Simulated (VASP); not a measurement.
Here is a VASP 6.6.1 calculation.

INCAR

```
PREC = Accurate
ENCUT = 500
EDIFF = 1E-6
ISMEAR = 0
SIGMA = 0.1
LREAL = F
LASPH = T
NELM = 120
ALGO = Normal
ISIF = 2
LWAVE = F
LCHARG = F
GGA = PS
NBANDS = 10
GGA_COMPAT = F
```

The input KPOINTS:

```
regular mesh
0
Gamma
  9 9 4
```

POSCAR

```
Al
1.0
    2.8633495052      0.0000000000      0.0000000000
   -1.4316747526      2.4797334114      0.0000000000
    0.0000000000      0.0000000000      4.6758497419
Al
2
Direct
    0.3333333333      0.6666666667      0.2500000000
    0.6666666667      0.3333333333      0.7500000000
```

Potentials or basis: VASP PAW PBE potentials, release 64 (Al).

Run with:

```console
$ cat potpaw_PBE.64/Al/POTCAR > POTCAR
$ mpirun -np 1 vasp_std > vasp.out
```

(1) Estimate the pressure.

(2) What does it give for the band gap on the k mesh?

Results:

(1) -1.2 GPa.

(2) zero (bands 3 and 4 overlap by 7.09 eV).

Caveat: the PAW data sets were made with another functional, which shifts forces and pressure a little.

Timing: the PBEsol single point behind this (2 atoms in its input) needed 13 s (wall time) on one MPI rank of Intel Xeon 8481C. The host was shared, so the time is rough.
